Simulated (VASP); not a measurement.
A run of VASP 6.6.1:

Contents of INCAR:

```
PREC = Accurate ; ENCUT = 400
EDIFF = 1E-6 ; ISMEAR = 0
SIGMA = 0.04 ; LREAL = False
LASPH = True ; NELM = 120
ALGO = Normal ; ISIF = 2
LWAVE = False ; LCHARG = False
LDIPOL = True ; IDIPOL = 3
DIPOL = 0.5 0.5 0.500 ; GGA = PS
IVDW = 12 ; NBANDS = 34
GGA_COMPAT = False ; NELMDL = -8
```

File KPOINTS:

```
regular mesh
0
Gamma
  12 12 1
```

Contents of POSCAR:

```
TaWSeS3
1.0
    3.2276466876      0.0000000000      0.0000000000
   -1.6138233438      2.7952240259      0.0000000000
    0.0000000000      0.0000000000     24.5200000000
S Ta Se W
3 1 1 1
Direct
    0.6666666667      0.3333333333      0.3146506246
    0.6666666667      0.3333333333      0.4432083290
    0.0000000000      0.0000000000      0.6846861962
    0.3333333333      0.6666666667      0.3792546990
    0.0000000000      0.0000000000      0.5536667071
    0.3333333333      0.6666666667      0.6224942924
```

Potentials or basis: VASP PAW PBE potentials, release 64 (S, Ta_pv, Se, W_sv).

Run with:

```bash
$ cat potpaw_PBE.64/S/POTCAR potpaw_PBE.64/Ta_pv/POTCAR potpaw_PBE.64/Se/POTCAR potpaw_PBE.64/W_sv/POTCAR > POTCAR
$ mpirun -np 1 vasp_std > vasp.out
```

Hardware: 1 thread of Intel Xeon 8481C (shared host).

Problem. Estimate the wall time of this run.

Solution. It took 5.2 min on 1 thread of Intel Xeon 8481C, with other jobs on the host, peak memory 0.37 GiB. Counts: scf iterations 38, k points 19.
